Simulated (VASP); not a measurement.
BP: single point with LDA

BP:

```
B P
1.0
    -0.02395    2.24388    2.24388
     2.24388   -0.02395    2.24388
     2.24388    2.24388   -0.02395
B P
1 1
Cartesian
  -0.0021 -0.0021 -0.0021
  1.1181 1.1181 1.1181
```

This cell differs from its parent crystal: strained cell.

```yaml
Program: VASP 6.6.1
Task: single point
Functional: LDA
Potentials_or_basis: VASP PAW LDA potentials, release 64 (B, P)
Cutoff: 500 eV
k_mesh: 9 × 9 × 9
Occupations: gaussian, width 0.02 eV
Spin: no spin polarisation
Dipole_correction: no
Further_INCAR_settings: ALGO = Normal; EDIFF = 1e-06; NBANDS = 11
```

* Pressure: -2.5 GPa
* Band gap on the k mesh: 1.07 eV (least direct gap 3.23 eV)

Stress tensor (GPa, compression positive):
```
-2.47  2.02  2.02
 2.02 -2.47  2.02
 2.02  2.02 -2.47
```

Levels at points of the mesh, in eV from the valence-band top:
```tsv
k point	band 2	band 3	band 4	band 5	band 6	band 7
(0.00, 0.00, 0.00)	-0.14	-0.14	0.00	3.23	3.23	3.48
```

Wall time 26 s on 1 thread of Intel Xeon 8481C, with other jobs on the host, peak memory 0.13 GiB.

Caveat: the cell differs from its parent crystal (strained cell). A k mesh can miss the band edges.
